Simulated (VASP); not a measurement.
A run of VASP 6.6.1:

File INCAR:

```
PREC = Accurate
ENCUT = 500
EDIFF = 1E-6
ISMEAR = -1
SIGMA = 0.1
LREAL = False
LASPH = True
NELM = 120
ALGO = Normal
ISIF = 2
LWAVE = False
LCHARG = False
GGA = PE
NBANDS = 16
GGA_COMPAT = False
```

KPOINTS

```
Automatic mesh
0
Gamma
  5 5 3
```

POSCAR

```
Te
1.0
    4.4769220100      0.0000000000      0.0000000000
   -2.2384610100      3.8771290000      0.0000000000
    0.0000000000      0.0000000000      5.9488005500
Te
3
Direct
    0.7364000000      0.0000000000      0.3333000000
    0.0000000000      0.7364000000      0.6666300000
    0.2636000000      0.2636000000      0.9999700000
```

Potentials or basis: VASP PAW PBE potentials, release 64 (Te).

The run is started by

```bash
$ cat potpaw_PBE.64/Te/POTCAR > POTCAR
$ mpirun -np 1 vasp_std > vasp.out
```

Hardware: 1 thread of Intel Xeon 8481C, on a shared host.

Estimate the wall time of this run.

Run time: 23 s on 1 thread of Intel Xeon 8481C (shared host), peak memory 0.24 GiB. Counts: scf iterations 12, k points 24.
